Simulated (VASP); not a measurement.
# Si3N in VASP: single point with PBE+D3(BJ)

Aim: the single point of Si3N with PBE+D3(BJ).

Everything below comes from runs of VASP 6.6.1. Logs are shortened: lines on timing, memory, paths and dates and some standing lists are left out, and cuts for length are marked.

**1. The cell of the first run**

The cell holds a slab with vacuum, 8 atoms: a = 3.833 Å, b = 5.421 Å, c = 22.488 Å, α = 90.00°, β = 90.00°, γ = 90.00°.

**2. Single point, PBE+D3(BJ)**

INCAR reads:

```
  PREC = Accurate
  ENCUT = 1000
  EDIFF = 1E-6
  ISMEAR = 0
  SIGMA = 0.05
  LREAL = F
  LASPH = T
  NELM = 120
  ALGO = Normal
  ISIF = 2
  LWAVE = F
  LCHARG = F
  LDIPOL = T
  IDIPOL = 3
  DIPOL = 0.5 0.5 0.321
  GGA = PE
  IVDW = 12
  NBANDS = 27
  GGA_COMPAT = F
  NELMDL = -8
```

KPOINTS reads:

```
Automatic mesh
0
Gamma
  7 5 1
```

POSCAR reads:

```
Si3N
1.0
    3.8333442755      0.0000000000      0.0000000000
    0.0000000000      5.4211674636      0.0000000000
    0.0000000000      0.0000000000     22.4877586337
Si N
6 2
Direct
    0.5000000000      0.0000000000      0.1778745523
    0.0000000000      0.2500000000      0.1778745523
    0.0000000000      0.5038839981      0.2608672216
    0.5000000000      0.7461160019      0.2608672216
    0.5000000000      0.0086033066      0.3418641564
    0.0000000000      0.2413966934      0.3418641564
    0.6666666667      0.1752699732      0.4797169344
    0.6666666667      0.1752699732      0.5286324363
```

Potentials or basis: VASP PAW PBE potentials, release 64 (Si, N_h).

Run with:

```sh
$ cat potpaw_PBE.64/Si/POTCAR potpaw_PBE.64/N_h/POTCAR > POTCAR
$ mpirun -np 1 vasp_std > vasp.out
```

OUTCAR:

```text
PREC = Accurate
   ENCUT = 1000
   EDIFF = 1E-6
   ISMEAR = 0
   LREAL = F
   LASPH = T
   NELM = 120
   ISIF = 2
   GGA = PE
   IVDW = 12
   NELMDL = -8
 IVDW          = 12

 ion  position               nearest neighbor table
   1  0.500  0.000  0.178-   4 2.32   2 2.35   2 2.35
   2  0.000  0.250  0.178-   3 2.32   1 2.35   1 2.35
   3  0.000  0.504  0.261-   6 2.31   2 2.32   4 2.32   4 2.32
   4  0.500  0.746  0.261-   5 2.31   1 2.32   3 2.32   3 2.32
   5  0.500  0.009  0.342-   6 2.29   6 2.29   4 2.31
   6  0.000  0.241  0.342-   5 2.29   5 2.29   3 2.31
   7  0.667  0.175  0.480-   8 1.10
   8  0.667  0.175  0.529-   7 1.10

  LATTYP: Found a simple orthorhombic cell.
 ALAT       =     3.8333442755
 B/A-ratio  =     1.4142135624
 C/A-ratio  =     5.8663550721

  Lattice vectors:

 A1 = (   3.8333442755,   0.0000000000,   0.0000000000)
 A2 = (   0.0000000000,   5.4211674636,   0.0000000000)
 A3 = (   0.0000000000,   0.0000000000,  22.4877586337)

Analysis of symmetry for initial positions (statically):
=====================================================================
 Subroutine PRICEL returns:
 Original cell was already a primitive cell.

 Routine SETGRP: Setting up the symmetry group for a
 simple orthorhombic supercell.

 Subroutine GETGRP returns: Found  1 space group operations
 (whereof  1 operations were pure point group operations)
 out of a pool of  8 trial point group operations.

The static configuration has the point symmetry C_1 .

Analysis of symmetry for dynamics (positions and initial velocities):
=====================================================================
 Subroutine PRICEL returns:
 Original cell was already a primitive cell.

 Routine SETGRP: Setting up the symmetry group for a
 simple orthorhombic supercell.

 Subroutine GETGRP returns: Found  1 space group operations
 (whereof  1 operations were pure point group operations)
 out of a pool of  8 trial point group operations.

The dynamic configuration has the point symmetry C_1 .

 Subroutine INISYM returns: Found  1 space group operations
 (whereof  1 operations are pure point group operations),
 and found     1 'primitive' translations

----------------------------------------------------------------------------------------

                                     Primitive cell

  volume of cell :     467.3226

  direct lattice vectors                    reciprocal lattice vectors
     3.833344276  0.000000000  0.000000000     0.260868821  0.000000000  0.000000000
     0.000000000  5.421167464  0.000000000     0.000000000  0.184462112  0.000000000
     0.000000000  0.000000000 22.487758634     0.000000000  0.000000000  0.044468638

  length of vectors
     3.833344276  5.421167464 22.487758634     0.260868821  0.184462112  0.044468638

  position of ions in fractional coordinates (direct lattice)
     0.500000000  0.000000000  0.177874552
     0.000000000  0.250000000  0.177874552
     0.000000000  0.503883998  0.260867222
     0.500000000  0.746116002  0.260867222
     0.500000000  0.008603307  0.341864156
     0.000000000  0.241396693  0.341864156
     0.666666667  0.175269973  0.479716934
     0.666666667  0.175269973  0.528632436

  ion indices of the primitive-cell ions
   primitive index   ion index
                 1           1
                 2           2
                 3           3
                 4           4
                 5           5
                 6           6
                 7           7
                 8           8

----------------------------------------------------------------------------------------

 KPOINTS: Automatic mesh

Automatic generation of k-mesh.
 Grid dimensions read from file:
 generate k-points for:    7    5    1

 Generating k-lattice:

  Cartesian coordinates                     Fractional coordinates (reciprocal lattice)
     0.037266974  0.000000000  0.000000000     0.142857143  0.000000000  0.000000000
     0.000000000  0.036892422  0.000000000     0.000000000  0.200000000  0.000000000
     0.000000000  0.000000000  0.044468638     0.000000000  0.000000000  1.000000000

  Length of vectors
     0.037266974  0.036892422  0.044468638

  Shift w.r.t. Gamma in fractional coordinates (k-lattice)
     0.000000000  0.000000000  0.000000000

 Subroutine IBZKPT returns following result:
 ===========================================

 Found     18 irreducible k-points:

 Following reciprocal coordinates:
            Coordinates               Weight
  0.000000  0.000000  0.000000      1.000000
  0.142857  0.000000  0.000000      2.000000
  0.285714  0.000000  0.000000      2.000000
  0.428571  0.000000  0.000000      2.000000
  0.000000  0.200000  0.000000      2.000000
  0.142857  0.200000  0.000000      2.000000
[... 10 lines left out ...]
  0.428571  0.400000  0.000000      2.000000
  0.428571 -0.400000  0.000000      2.000000
   k-points           NKPTS =     18   k-points in BZ     NKDIM =     18   number of bands    NBANDS=     27
   number of dos      NEDOS =    301   number of ions     NIONS =      8
   total plane-waves  NPLWV = 537600
   dimension x,y,z NGX =    40 NGY =   56 NGZ =  240
   dimension x,y,z NGXF=    80 NGYF=  112 NGZF=  480
   ions per type =               6   2
   NGX,Y,Z   is equivalent  to a cutoff of  17.35, 17.17, 17.74 a.u.
   NGXF,Y,Z  is equivalent  to a cutoff of  34.69, 34.35, 35.49 a.u.
 SYSTEM =  unknown system
   PREC   = accura    normal or accurate (medium, high low for compatibility)
   ISTART =      0    job   : 0-new  1-cont  2-samecut
   ICHARG =      2    charge: 1-file 2-atom 10-const
   ISPIN  =      1    spin polarized calculation?
   LNONCOLLINEAR =      F non collinear calculations
   LSORBIT =      F    spin-orbit coupling
   LASPH  =      T    aspherical Exc in radial PAW
   ENCUT  = 1000.0 eV  73.50 Ry    8.57 a.u.   9.88 13.98 57.98*2*pi/ulx,y,z
   NELM   =    120;   NELMIN=  2; NELMDL= -8     # of ELM steps
   EDIFF  = 0.1E-05   stopping-criterion for ELM
   LREAL  =      F    real-space projection
   EDIFFG = 0.1E-04   stopping-criterion for IOM
   NSW    =      0    number of steps for IOM
   IBRION =     -1    ionic relax: 0-MD 1-quasi-New 2-CG
   NFREE  =      0    steps in history (QN), initial steepest desc. (CG)
   ISIF   =      2    stress and relaxation
   ISYM   =      2    0-nonsym 1-usesym 2-fastsym
   POTIM  = 0.5000    time-step for ionic-motion
   TEBEG  =    0.0;   TEEND  =   0.0 temperature during run
   PSTRESS=    0.0 pullay stress
   NELECT =      34.0000    total number of electrons
   NUPDOWN=      -1.0000    fix difference up-down
   EMIN   =  10.00;   EMAX   =-10.00  energy-range for DOS
   EFERMI =   0.00;   METHOD = LEGACY
   ISMEAR =     0;   SIGMA  =   0.05  broadening in eV -4-tet -1-fermi 0-gaus
   EFERMI_NEDOS =   21; number of points for ismear=-14 and -15
   IALGO  =     38    algorithm
   IMIX   =      4    mixing-type and parameters
     AMIX     =   0.40;   BMIX     =  1.00
     AMIX_MAG =   1.60;   BMIX_MAG =  1.00
  volume/ion in A,a.u.               =      58.42       394.21
  Fermi-wavevector in a.u.,A,eV,Ry     =   0.683432  1.291500  6.355006  0.467080
  Thomas-Fermi vector in A             =   1.762794
   LORBIT       =      0    0 simple, 1 ext, 2 COOP (PROOUT), +10 PAW based schemes
   GGA     = PE    functional components
   LHFCALC =     F    Hartree Fock is set to
   AEXX    =    0.0000 exact exchange contribution
   IVDW    =    12    specifies the selected vdW correction
   LEPSILON=     F    determine dielectric tensor
   LRPA    =     F    only Hartree local field effects (RPA)
 non-spin polarized calculation
 Gauss-broadening in eV      SIGMA  =   0.05
  energy-cutoff  :     1000.00
  volume of cell :      467.32
 maximum number of plane-waves:     33592
 NGX is ok and might be reduce to    40

 number of electron      34.0000000 magnetization

 dipolmoment           0.000000      0.000000     -0.022393 electrons x Angstroem

 Free energy of the ion-electron system (eV)
  ---------------------------------------------------
  ext. energy  EPLUGINS =         0.00000000
  ---------------------------------------------------
  free energy    TOTEN  =       -45.13310972 eV

  energy without entropy =      -45.12680094  energy(sigma->0) =      -45.12995533

 E-fermi :  -1.5998     XC(G=0):  -3.8019

 val. band max:       -1.6106181280   @ k =   0.2857  -0.2000   0.0000
 cond. band min:      -1.5792077892   @ k =   0.2857   0.4000   0.0000
 fundamental gap:      0.0314103388
 Fermi energy:        -1.5998416854

 k-point     1 :       0.0000    0.0000    0.0000
  band No.  band energies     occupation
      1     -25.4732      2.00000
      2     -13.0500      2.00000
      3     -11.2671      2.00000
      4     -10.7877      2.00000
      5      -9.7357      2.00000
      6      -8.8595      2.00000
[... 19 lines left out ...]
     26       1.8791      0.00000
     27       2.3087      0.00000

 k-point     2 :       0.1429    0.0000    0.0000
  band No.  band energies     occupation
      1     -25.4698      2.00000
      2     -12.8697      2.00000
      3     -11.1087      2.00000
      4     -10.7425      2.00000
      5      -9.5474      2.00000
      6      -8.8548      2.00000
[... 19 lines left out ...]
     26       2.3363      0.00000
     27       2.5992      0.00000

 k-point     3 :       0.2857    0.0000    0.0000
  band No.  band energies     occupation
      1     -25.4623      2.00000
      2     -12.3378      2.00000
      3     -10.8500      2.00000
      4     -10.4115      2.00000
      5      -9.3669      2.00000
      6      -8.9963      2.00000
[... 414 lines left out ...]
      1     -25.4561      2.00000
      2     -11.0207      2.00000
      3     -10.8016      2.00000
      4     -10.5770      2.00000
      5      -9.4268      2.00000
      6      -9.0160      2.00000
[... 19 lines left out ...]
     26       2.8237      0.00000
     27       3.2886      0.00000

 k-point    18 :       0.4286   -0.4000    0.0000
  band No.  band energies     occupation
      1     -25.4561      2.00000
      2     -11.0323      2.00000
      3     -10.7652      2.00000
      4     -10.6038      2.00000
      5      -9.4257      2.00000
      6      -9.0150      2.00000
[... 19 lines left out ...]
     26       2.8122      0.00000
     27       3.2857      0.00000

------------------------ aborting loop because EDIFF is reached ----------------------------------------

 vacuum level on the upper side and lower side of the slab       (xc-potential included)        -0.205        -0.011

 Edisp (eV)   -1.64255

 E8    (eV) :    -0.6964

  FORCE on cell =-STRESS in cart. coord.  units (eV):
  Direction    XX          YY          ZZ          XY          YZ          ZX
  --------------------------------------------------------------------------------------
  -------------------------------------------------------------------------------------
  Total       0.23927     0.25588     1.42956     0.07343     0.07124    -0.04963
  in kB       0.82032     0.87726     4.90113     0.25176     0.24425    -0.17014
  external pressure =        2.20 kB  Pullay stress =        0.00 kB

 VOLUME and BASIS-vectors are now :
 -----------------------------------------------------------------------------
  energy-cutoff  :     1000.00
  volume of cell :      467.32
      direct lattice vectors                 reciprocal lattice vectors
     3.833344276  0.000000000  0.000000000     0.260868821  0.000000000  0.000000000
     0.000000000  5.421167464  0.000000000     0.000000000  0.184462112  0.000000000
     0.000000000  0.000000000 22.487758634     0.000000000  0.000000000  0.044468638

 POSITION                                       TOTAL-FORCE (eV/Angst)
 -----------------------------------------------------------------------------------
      1.91667      0.00000      4.00000         0.015247      0.569990     -0.038938
      0.00000      1.35529      4.00000        -0.013872     -0.574797     -0.030010
      0.00000      2.73164      5.86632         0.010045     -0.094612     -0.020604
      1.91667      4.04482      5.86632        -0.009428      0.101292     -0.017594
      1.91667      0.04664      7.68776        -0.020891     -0.059779     -0.042137
      0.00000      1.30865      7.68776         0.036317      0.033286     -0.030162
      2.55556      0.95017     10.78776        -0.026825      0.034021     -0.341628
      2.55556      0.95017     11.88776         0.009407     -0.009401      0.521073
 -----------------------------------------------------------------------------------
    total drift:                               -0.000094      0.000102     -0.000003

  FREE ENERGIE OF THE ION-ELECTRON SYSTEM (eV)
  ---------------------------------------------------
  free  energy   TOTEN  =       -46.7756605348 eV

  energy  without entropy=      -46.7693517486  energy(sigma->0) =      -46.77250614

 vacuum level on the upper side and lower side of the slab         2.956         3.142
```

Wall time 21 min (1 thread of Intel Xeon Platinum 8259CL at 2.50GHz (Skylake/Cascade Lake), shared host); peak memory 1.2 GiB.

Results:

| Property | Result |
| --- | --- |
| Free energy | -46.7757 eV |
| Largest force | 0.576 eV/Å |
| Band gap on the k mesh | zero (bands 17 and 18 overlap by 0.30 eV) |
| Dispersion energy per atom | -0.205 eV |

Forces in eV/Å, atoms in the order of the input:
```
Si   0.015  0.570 -0.039
Si  -0.014 -0.575 -0.030
Si   0.010 -0.095 -0.021
Si  -0.009  0.101 -0.018
Si  -0.021 -0.060 -0.042
Si   0.036  0.033 -0.030
N   -0.027  0.034 -0.342
N    0.009 -0.009  0.521
```

The gap in the log of VASP goes by the Fermi energy; the results here count the filled bands.